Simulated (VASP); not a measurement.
Crystal: Si.

```
CELL_PARAMETERS angstrom
3.04632 -6.27827 0.00000
3.04632 6.27827 0.00000
0.00000 0.00000 3.59991
ATOMIC_POSITIONS crystal
Si 0.14822 0.48139 0.00000
Si 0.85178 0.51861 0.00000
Si 0.51861 0.85178 0.00000
Si 0.48139 0.14822 0.00000
Si 0.90473 0.72637 0.50000
Si 0.09527 0.27363 0.50000
Si 0.27363 0.09527 0.50000
Si 0.72637 0.90473 0.50000
```

The cell was generated, and may not be a known phase.

| Quantity | Value |
| --- | --- |
| Program | VASP 6.6.1 |
| Task | relaxation of cell and atoms |
| Functional | PBE |
| Potentials or basis | VASP PAW PBE potentials, release 64 (Si) |
| Cutoff | 600 eV |
| k mesh | 4 × 4 × 6 |
| Occupations | gaussian, width 0.1 eV |
| Spin | no spin polarisation |

At the start: pressure 25.5 GPa; volume 17.21 Å³/atom.

Problem. How do energy, volume and symmetry change on relaxing?

Solution. Over 7 steps the energy falls by 254.7 meV/atom and the volume is 20.95 Å³/atom (+21.7 %); space group Cmmm (No. 65, to 0.1 Å) before and after.

The path:
```tsv
step	energy change (eV)	largest force (eV/Å)	pressure (GPa)	volume (Å³)
1	0.0000	0.7072	25.48	137.70
2	-0.7877	0.4883	-10.14	199.73
3	-2.0307	0.2145	-0.21	167.92
4	-2.0314	0.2055	0.12	167.27
5	-2.0360	0.1079	-0.07	167.69
6	-2.0365	0.0772	-0.02	167.59
7	-2.0373	0.0158	0.01	167.57
```

Final structure:
```cif
data_structure
_symmetry_space_group_name_H-M 'P 1'
_symmetry_Int_Tables_number 1
_cell_length_a 7.4392
_cell_length_b 7.4392
_cell_length_c 3.8638
_cell_angle_alpha 90.000
_cell_angle_beta 90.000
_cell_angle_gamma 128.402
_cell_volume 167.57
loop_
_atom_site_label
_atom_site_type_symbol
_atom_site_fract_x
_atom_site_fract_y
_atom_site_fract_z
_atom_site_occupancy
Si1 Si 0.14855 0.48375 0.00000 1
Si2 Si 0.85145 0.51625 0.00000 1
Si3 Si 0.51625 0.85145 0.00000 1
Si4 Si 0.48375 0.14855 0.00000 1
Si5 Si 0.90447 0.72645 0.50000 1
Si6 Si 0.09553 0.27355 0.50000 1
Si7 Si 0.27355 0.09553 0.50000 1
Si8 Si 0.72645 0.90447 0.50000 1
```

Caveat: the volume moved by over 15 % at a fixed basis, so the end points are rough.

Cost: the PBE cell relaxation behind this (8 atoms in its input) took 10 min on one MPI rank of Intel Xeon 8259CL. The command was `mpirun -np 1 vasp_std > vasp.out`. The host was shared with other jobs.
